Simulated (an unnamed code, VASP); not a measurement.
Pd3F7: VASP beside the unnamed code

```
Pd F
1.0
     2.87684   -6.85399    0.00000
     2.87684    6.85399    0.00000
     0.00000    0.00000    4.05159
Pd F
3 7
Direct
  0.00000 0.00000 0.00000
  0.50000 0.00000 0.00000
  0.00000 0.50000 0.00000
  0.00000 0.00000 0.50000
  0.35255 0.14655 0.00000
  0.64745 0.85345 0.00000
  0.14655 0.35255 0.00000
  0.85345 0.64745 0.00000
  0.50000 0.00000 0.50000
  0.00000 0.50000 0.50000
```

Alike in both runs: functional PBE; k mesh 4 × 4 × 4; occupations gaussian, width 0.1 eV; no spin polarisation.

The unnamed code relaxed the structure, and its values are those at the end. VASP's run is a single point on that final structure, the one shown.

```csv
,VASP,unnamed code
version,VASP 6.6.1,unnamed code
potentials or method,"VASP PAW PBE potentials, release 64 (Pd, F)","scalar-relativistic, plane waves, PAW"
plane-wave cutoff (eV),520,420
valence electrons in the cell,79,103
```

|  | VASP | unnamed code | unnamed code less VASP |
| --- | --- | --- | --- |
| gap on the k mesh at the Fermi level (eV) | none | none | - |
| pressure (GPa) | -0.2 | -0.1 | +0.14 |
| rms of the force components (eV/Å) | 0.013 | 0.008 | -0.0057 |

A gap of «none» marks a metal or a gap that the smearing closes. VASP's potentials hold 79 valence electrons a cell and the unnamed code's 103, so a difference there can come from the potentials and not from the codes.

The k mesh is coarse, so the values compare programs but aren't converged.

Cost of the runs:

- unnamed code: 42 s of wall time on 1 thread of an Arm Neoverse V1, started by `dft run input.yaml --threads 1 --pin off --max-ram 2560MiB --backend cpu --events-out ev --progress --plain --runs-dir out`.

Each time is that of a single run on a host shared with other jobs, which can slow it. The unnamed code's time covers its whole relaxation, of 3 steps. The unnamed code was a development build. These times show the scale of the cost.
